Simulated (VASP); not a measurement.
# CaGaF3 (Pmn2_1) in VASP: relaxation of cell and atoms with PBE

Aim: the relaxation of cell and atoms of CaGaF3 with PBE.

Everything below comes from runs of VASP 6.6.1. Logs are shortened: lines on timing, memory, paths and dates and some standing lists are left out, and cuts for length are marked.

### 1 The cell of the first run

It takes space group Pmn2_1 (No. 31, orthorhombic). The conventional cell has a = 6.404 Å, b = 5.294 Å, c = 5.231 Å, α = 90.00°, β = 90.00°, γ = 90.00°. Within 2.9 Å of Ca (site symmetry m) lie 5 F at 2.22 to 2.31 Å. Within 2.6 Å of Ga (site symmetry m) lie 3 F at 1.99 to 2.21 Å. Within 2.9 Å of F (site symmetry 1) lie 1 Ga at 2.21 Å and 2 Ca at 2.25 to 2.31 Å and 2 F at 2.76 to 2.89 Å. Within 2.6 Å of F (site symmetry m) lie 1 Ga at 1.99 Å and 1 Ca at 2.22 Å.

### 2 Relaxation of cell and atoms, PBE

The input, INCAR:

```
SYSTEM = CaGaF3
PREC = Accurate ; ENCUT = 600
EDIFF = 1E-6 ; ISMEAR = 0
SIGMA = 0.02 ; LREAL = .FALSE.
LASPH = .TRUE. ; NELM = 60
ALGO = Normal ; ISIF = 3
LWAVE = .FALSE. ; LCHARG = .FALSE.
GGA = PE ; IBRION = 2
NSW = 100 ; EDIFFG = -0.01
LUSENCCL = .FALSE.
```

The input, KPOINTS:

```
Automatic mesh
0
G
  4 6 6
  0 0 0
```

The input, POSCAR:

```
CaGaF3
1.0
    6.4040643779      0.0000000000      0.0000000000
    0.0000000000      5.2942797053      0.0000000000
    0.0000000000      0.0000000000      5.2309945723
Ca Ga F
2 2 6
Direct
    0.5000000000      0.4772626440      0.0513136178
    0.0000000000      0.5227373560      0.5513136178
    0.0000000000      0.0250618967      0.1409888213
    0.5000000000      0.9749381033      0.6409888213
    0.7154879525      0.6697642476      0.7566769300
    0.7845120475      0.3302357524      0.2566769300
    0.0000000000      0.1794335949      0.7947518422
    0.2154879525      0.3302357524      0.2566769300
    0.2845120475      0.6697642476      0.7566769300
    0.5000000000      0.8205664051      0.2947518422
```

Potentials or basis: VASP PAW PBE potentials, release 64 (Ca_sv, Ga_d, F).

Command:

```sh
$ cat potpaw_PBE.64/Ca_sv/POTCAR potpaw_PBE.64/Ga_d/POTCAR potpaw_PBE.64/F/POTCAR > POTCAR
$ mpirun -np 1 vasp_std > vasp.out
```

OUTCAR:

```text
SYSTEM = CaGaF3
   PREC = Accurate
   ENCUT = 600
   EDIFF = 1E-6
   ISMEAR = 0
   LREAL = .FALSE.
   LASPH = .TRUE.
   NELM = 60
   ISIF = 3
   GGA = PE
   IBRION = 2
   NSW = 100
   EDIFFG = -0.01

 ion  position               nearest neighbor table
   1  0.500  0.477  0.051-  10 2.22   8 2.25   6 2.25   9 2.31   5 2.31
   2  0.000  0.523  0.551-   7 2.22   5 2.25   9 2.25   8 2.31   6 2.31
   3  0.000  0.025  0.141-   7 1.99   6 2.21   8 2.21
   4  0.500  0.975  0.641-  10 1.99   9 2.21   5 2.21
   5  0.715  0.670  0.757-   4 2.21   2 2.25   1 2.31
   6  0.785  0.330  0.257-   3 2.21   1 2.25   2 2.31
   7  0.000  0.179  0.795-   3 1.99   2 2.22
   8  0.215  0.330  0.257-   3 2.21   1 2.25   2 2.31
   9  0.285  0.670  0.757-   4 2.21   2 2.25   1 2.31
  10  0.500  0.821  0.295-   4 1.99   1 2.22

  LATTYP: Found a simple orthorhombic cell.
 ALAT       =     5.2309945723
 B/A-ratio  =     1.0120981072
 C/A-ratio  =     1.2242536843

  Lattice vectors:

 A1 = (   0.0000000000,   0.0000000000,  -5.2309945723)
 A2 = (   0.0000000000,   5.2942797053,   0.0000000000)
 A3 = (   6.4040643779,   0.0000000000,   0.0000000000)

Analysis of symmetry for initial positions (statically):
=====================================================================
 Subroutine PRICEL returns:
 Original cell was already a primitive cell.

 Routine SETGRP: Setting up the symmetry group for a
 simple orthorhombic supercell.

 Subroutine GETGRP returns: Found  4 space group operations
 (whereof  2 operations were pure point group operations)
 out of a pool of  8 trial point group operations.

The static configuration has the point symmetry C_1h.
 The point group associated with its full space group is C_2v.

Analysis of symmetry for dynamics (positions and initial velocities):
=====================================================================
 Subroutine PRICEL returns:
 Original cell was already a primitive cell.

 Routine SETGRP: Setting up the symmetry group for a
 simple orthorhombic supercell.

 Subroutine GETGRP returns: Found  4 space group operations
 (whereof  2 operations were pure point group operations)
 out of a pool of  8 trial point group operations.

The dynamic configuration has the point symmetry C_1h.
 The point group associated with its full space group is C_2v.

 Subroutine INISYM returns: Found  4 space group operations
 (whereof  2 operations are pure point group operations),
 and found     1 'primitive' translations

----------------------------------------------------------------------------------------

                                     Primitive cell

  volume of cell :     177.3564

  direct lattice vectors                    reciprocal lattice vectors
     6.404064378  0.000000000  0.000000000     0.156150835  0.000000000  0.000000000
     0.000000000  5.294279705  0.000000000     0.000000000  0.188883107  0.000000000
     0.000000000  0.000000000  5.230994572     0.000000000  0.000000000  0.191168235

  length of vectors
     6.404064378  5.294279705  5.230994572     0.156150835  0.188883107  0.191168235

  position of ions in fractional coordinates (direct lattice)
     0.500000000  0.477262644  0.051313618
     0.000000000  0.522737356  0.551313618
     0.000000000  0.025061897  0.140988821
     0.500000000  0.974938103  0.640988821
     0.715487952  0.669764248  0.756676930
     0.784512048  0.330235752  0.256676930
     0.000000000  0.179433595  0.794751842
     0.215487952  0.330235752  0.256676930
     0.284512048  0.669764248  0.756676930
     0.500000000  0.820566405  0.294751842

  ion indices of the primitive-cell ions
   primitive index   ion index
                 1           1
                 2           2
                 3           3
                 4           4
                 5           5
                 6           6
                 7           7
                 8           8
                 9           9
                10          10

----------------------------------------------------------------------------------------

 KPOINTS: Automatic mesh

Automatic generation of k-mesh.
 Grid dimensions read from file:
 generate k-points for:    4    6    6

 Generating k-lattice:

  Cartesian coordinates                     Fractional coordinates (reciprocal lattice)
     0.039037709  0.000000000  0.000000000     0.250000000  0.000000000  0.000000000
     0.000000000  0.031480518  0.000000000     0.000000000  0.166666667  0.000000000
     0.000000000  0.000000000  0.031861373     0.000000000  0.000000000  0.166666667

  Length of vectors
     0.039037709  0.031480518  0.031861373

  Shift w.r.t. Gamma in fractional coordinates (k-lattice)
     0.000000000  0.000000000  0.000000000

 Subroutine IBZKPT returns following result:
 ===========================================

 Found     48 irreducible k-points:

 Following reciprocal coordinates:
            Coordinates               Weight
  0.000000  0.000000  0.000000      1.000000
  0.250000  0.000000  0.000000      2.000000
  0.500000  0.000000  0.000000      1.000000
  0.000000  0.166667  0.000000      2.000000
  0.250000  0.166667  0.000000      4.000000
  0.500000  0.166667  0.000000      2.000000
[... 16 lines left out ...]
  0.250000  0.500000  0.166667      4.000000
  0.500000  0.500000  0.166667      2.000000
 [... further k-points ...]
   k-points           NKPTS =     48   k-points in BZ     NKDIM =     48   number of bands    NBANDS=     52
   number of dos      NEDOS =    301   number of ions     NIONS =     10
   total plane-waves  NPLWV =  95256
   dimension x,y,z NGX =    54 NGY =   42 NGZ =   42
   dimension x,y,z NGXF=   108 NGYF=   84 NGZF=   84
   ions per type =               2   2   6
   NGX,Y,Z   is equivalent  to a cutoff of  14.02, 13.19, 13.35 a.u.
   NGXF,Y,Z  is equivalent  to a cutoff of  28.04, 26.38, 26.70 a.u.
 SYSTEM =  CaGaF3
   PREC   = accura    normal or accurate (medium, high low for compatibility)
   ISTART =      0    job   : 0-new  1-cont  2-samecut
   ICHARG =      2    charge: 1-file 2-atom 10-const
   ISPIN  =      1    spin polarized calculation?
   LNONCOLLINEAR =      F non collinear calculations
   LSORBIT =      F    spin-orbit coupling
   LASPH  =      T    aspherical Exc in radial PAW
   ENCUT  =  600.0 eV  44.10 Ry    6.64 a.u.  12.79 10.57 10.45*2*pi/ulx,y,z
   NELM   =     60;   NELMIN=  2; NELMDL= -5     # of ELM steps
   EDIFF  = 0.1E-05   stopping-criterion for ELM
   LREAL  =      F    real-space projection
   EDIFFG = -.1E-01   stopping-criterion for IOM
   NSW    =    100    number of steps for IOM
   IBRION =      2    ionic relax: 0-MD 1-quasi-New 2-CG
   NFREE  =      1    steps in history (QN), initial steepest desc. (CG)
   ISIF   =      3    stress and relaxation
   ISYM   =      2    0-nonsym 1-usesym 2-fastsym
   POTIM  = 0.5000    time-step for ionic-motion
   TEBEG  =    0.0;   TEEND  =   0.0 temperature during run
   PSTRESS=    0.0 pullay stress
   NELECT =      88.0000    total number of electrons
   NUPDOWN=      -1.0000    fix difference up-down
   EMIN   =  10.00;   EMAX   =-10.00  energy-range for DOS
   EFERMI =   0.00;   METHOD = LEGACY
   ISMEAR =     0;   SIGMA  =   0.02  broadening in eV -4-tet -1-fermi 0-gaus
   EFERMI_NEDOS =   21; number of points for ismear=-14 and -15
   IALGO  =     38    algorithm
   IMIX   =      4    mixing-type and parameters
     AMIX     =   0.40;   BMIX     =  1.00
     AMIX_MAG =   1.60;   BMIX_MAG =  1.00
  volume/ion in A,a.u.               =      17.74       119.69
  Fermi-wavevector in a.u.,A,eV,Ry     =   1.296045  2.449170 22.854153  1.679733
  Thomas-Fermi vector in A             =   2.427526
   LORBIT       =      0    0 simple, 1 ext, 2 COOP (PROOUT), +10 PAW based schemes
   GGA     = PE    functional components
   LHFCALC =     F    Hartree Fock is set to
   AEXX    =    0.0000 exact exchange contribution
   IVDW    =     0    specifies the selected vdW correction
   LEPSILON=     F    determine dielectric tensor
   LRPA    =     F    only Hartree local field effects (RPA)
 conjugate gradient relaxation of ions
 non-spin polarized calculation
 Gauss-broadening in eV      SIGMA  =   0.02
  energy-cutoff  :      600.00
  volume of cell :      177.36
 maximum number of plane-waves:      5951
 NGX is ok and might be reduce to    54
   NGX = 25   NGY = 21   NGZ = 21

--------------------------------------- Ionic step        1  -------------------------------------------

 number of electron      88.0000015 magnetization

 Free energy of the ion-electron system (eV)
  ---------------------------------------------------
  ext. energy  EPLUGINS =         0.00000000
  ---------------------------------------------------
  free energy    TOTEN  =       -49.56651707 eV

  energy without entropy =      -49.56651707  energy(sigma->0) =      -49.56651707

------------------------ aborting loop because EDIFF is reached ----------------------------------------

  FORCE on cell =-STRESS in cart. coord.  units (eV):
  Direction    XX          YY          ZZ          XY          YZ          ZX
  --------------------------------------------------------------------------------------
  -------------------------------------------------------------------------------------
  Total        0.1274233      0.1512980      0.1463911      0.0000000      0.0000000      0.0000000
  in kB        1.1510990      1.3667746      1.3224474      0.0000000      0.0000000      0.0000000
  external PRESSURE =       1.2801070 kB  Pullay stress =       0.0000000 kB
[... 113 lines left out ...]
  FREE ENERGIE OF THE ION-ELECTRON SYSTEM (eV)
  ---------------------------------------------------
  free  energy   TOTEN  =       -49.5673380521 eV

  energy  without entropy=      -49.5673380521  energy(sigma->0) =      -49.56733805

[... ionic steps 4 to 12 ...]

--------------------------------------- Ionic step       13  -------------------------------------------

 number of electron      88.0000017 magnetization

------------------------ aborting loop because EDIFF is reached ----------------------------------------
[... 83 lines left out ...]
--------------------------------------- Ionic step       15  -------------------------------------------

 number of electron      88.0000023 magnetization

 Free energy of the ion-electron system (eV)
  ---------------------------------------------------
  ext. energy  EPLUGINS =         0.00000000
  ---------------------------------------------------
  free energy    TOTEN  =       -49.56920976 eV

  energy without entropy =      -49.56920976  energy(sigma->0) =      -49.56920976

 E-fermi :   0.5412     XC(G=0):  -8.7645

 val. band max:        0.3535741845   @ k =   0.0000   0.5000   0.0000
 cond. band min:       3.9659810572   @ k =   0.5000   0.0000   0.5000
 fundamental gap:      3.6124068727
 Fermi energy:         0.5411655993

 k-point     1 :       0.0000    0.0000    0.0000
  band No.  band energies     occupation
      1     -38.5352      2.00000
      2     -38.5236      2.00000
      3     -22.2429      2.00000
      4     -22.1848      2.00000
      5     -22.0015      2.00000
      6     -21.8415      2.00000
[... 1309 lines left out ...]
     51       6.6909      0.00000
     52       6.6909      0.00000

 [... further k-points ...]

------------------------ aborting loop because EDIFF is reached ----------------------------------------

  FORCE on cell =-STRESS in cart. coord.  units (eV):
  Direction    XX          YY          ZZ          XY          YZ          ZX
  --------------------------------------------------------------------------------------
  -------------------------------------------------------------------------------------
  Total        0.0113658     -0.0082811     -0.0239351      0.0000000      0.0000000      0.0000000
  in kB        0.1035078     -0.0754158     -0.2179760      0.0000000      0.0000000      0.0000000
  external PRESSURE =      -0.0632947 kB  Pullay stress =       0.0000000 kB
[... 25 lines left out ...]
  FREE ENERGIE OF THE ION-ELECTRON SYSTEM (eV)
  ---------------------------------------------------
  free  energy   TOTEN  =       -49.5692097623 eV

  energy  without entropy=      -49.5692097623  energy(sigma->0) =      -49.56920976

 reached required accuracy - stopping structural energy minimisation
```

Wall time 28 min (1 × NVIDIA H100 80GB with 1 thread of AMD EPYC 7R13 (Zen 3), shared host); peak memory 1.6 GiB.

What came out:

- Free energy: -49.5692 eV
- Relaxed volume: 17.59 Å³/atom
- Relaxed cell: a = 6.423 Å, b = 5.264 Å, c = 5.203 Å, α = 90.00°, β = 90.00°, γ = 90.00°
- Space group after relaxing (to 0.1 Å): Pmn2_1 (No. 31)
- Energy gained by relaxing: 0.3 meV/atom
- Ionic steps: 15
- Pressure after relaxing: 0.0 GPa
- Largest force after relaxing: 0.006 eV/Å
- Band gap on the k mesh: 3.61 eV (least direct gap 3.85 eV)

Forces in eV/Å, atoms in the order of the input:
```
Ca   0.000  0.004 -0.001
Ca   0.000 -0.004 -0.001
Ga   0.000  0.005  0.002
Ga   0.000 -0.005  0.002
F    0.002 -0.002 -0.002
F   -0.002  0.002 -0.002
F    0.000 -0.005  0.003
F    0.002  0.002 -0.002
F   -0.002 -0.002 -0.002
F    0.000  0.005  0.003
```

Step by step:
```
step  energy change (eV)  largest force (eV/Å)  pressure (GPa)  volume (Å³)
   1              0.0000                0.0860            0.13       177.36
   2             -0.0008                0.0252           -0.06       177.72
   3             -0.0008                0.0219           -0.11       177.80
   4             -0.0011                0.0217           -0.07       177.59
   5             -0.0016                0.0270           -0.01       176.95
   6             -0.0016                0.0321            0.03       176.63
   7             -0.0019                0.0198            0.05       176.51
   8             -0.0022                0.0195            0.04       176.29
   9             -0.0024                0.0125           -0.02       176.39
  10             -0.0024                0.0106           -0.06       176.46
  11             -0.0025                0.0127           -0.01       176.27
  12             -0.0025                0.0153            0.01       176.20
  13             -0.0026                0.0116            0.00       176.16
  14             -0.0027                0.0114           -0.01       176.04
  15             -0.0027                0.0059           -0.01       175.93
```

Final structure:
```
CELL_PARAMETERS angstrom
6.42337 0.00000 0.00000
0.00000 5.26396 0.00000
0.00000 0.00000 5.20310
ATOMIC_POSITIONS crystal
Ca 0.50000 0.47529 0.05216
Ca 0.00000 0.52471 0.55216
Ga 0.00000 0.02086 0.14260
Ga 0.50000 0.97914 0.64260
F 0.71469 0.67183 0.75686
F 0.78531 0.32816 0.25686
F 0.00000 0.17460 0.79193
F 0.21469 0.32816 0.25686
F 0.28531 0.67183 0.75686
F 0.50000 0.82540 0.29193
```

Levels at points of the mesh, in eV from the valence-band top:
```csv
k point,band 40,band 41,band 42,band 43,band 44,band 45,band 46,band 47,band 48,band 49
"(0.00, 0.00, 0.00)",-2.97,-2.97,-2.81,-1.34,-0.30,4.36,4.99,5.48,5.61,5.68
"(0.50, 0.00, 0.00)",-3.23,-2.79,-2.79,-0.63,-0.63,4.62,4.62,5.35,5.35,5.98
"(0.00, 0.50, 0.00)",-2.91,-2.89,-2.87,-0.42,0.00,4.02,4.69,4.91,5.61,5.86
"(0.50, 0.50, 0.00)",-2.95,-2.88,-2.88,-0.18,-0.18,4.68,4.68,5.32,5.32,5.54
"(0.00, 0.00, 0.50)",-3.03,-2.82,-2.82,-0.38,-0.38,4.42,4.42,5.07,5.07,5.85
"(0.50, 0.00, 0.50)",-3.02,-2.90,-2.90,-0.24,-0.24,3.61,3.61,5.68,5.68,5.96
"(0.00, 0.50, 0.50)",-3.03,-2.84,-2.84,-0.28,-0.28,4.89,4.89,5.29,5.29,5.63
"(0.50, 0.50, 0.50)",-3.01,-2.83,-2.83,-0.21,-0.21,4.23,4.23,5.46,5.46,6.26
```

A k mesh can miss the band edges.
